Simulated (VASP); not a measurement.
Input of a VASP 6.6.1 run:

INCAR

```
PREC = Accurate
ENCUT = 400
EDIFF = 1E-6
ISMEAR = -5
SIGMA = 0.05
LREAL = False
LASPH = True
NELM = 200
ALGO = Normal
ISIF = 2
LWAVE = False
LCHARG = False
ISPIN = 2
MAGMOM = 0 0 0 1
LORBIT = 11
LMAXMIX = 4
LDIPOL = True
IDIPOL = 3
DIPOL = 0.5 0.5 0.326
GGA = RE
IVDW = 12
NBANDS = 24
GGA_COMPAT = False
NELMDL = -8
```

Contents of KPOINTS:

```
Automatic mesh
0
Gamma
  9 9 1
```

POSCAR

```
HPtS2
1.0
    3.5415269801      0.0000000000      0.0000000000
   -1.7707634901      3.0670523330      0.0000000000
    0.0000000000      0.0000000000     17.9835335844
S Pt H
2 1 1
Direct
    0.6666666667      0.3333333333      0.2224256974
    0.3333333333      0.6666666667      0.3605261199
    0.0000000000      0.0000000000      0.2914759086
    0.3333333333      0.8333333333      0.4311685787
```

Potentials or basis: VASP PAW PBE potentials, release 64 (S, Pt, H).

The run is started by

```console
$ cat potpaw_PBE.64/S/POTCAR potpaw_PBE.64/Pt/POTCAR potpaw_PBE.64/H/POTCAR > POTCAR
$ mpirun -np 1 vasp_std > vasp.out
```

(1) Estimate the net moment.

(2) Predict the dispersion energy per atom.

Answers

(1) 0.16 μB per cell.

(2) -0.465 eV.

Caveat: a moment this small can come from the mesh or the smearing.

The revPBE+D3(BJ) single point behind this (4 atoms in its input) took 5.9 min (wall time) on one MPI rank of virtual AMD Turin. The host was shared with other jobs.
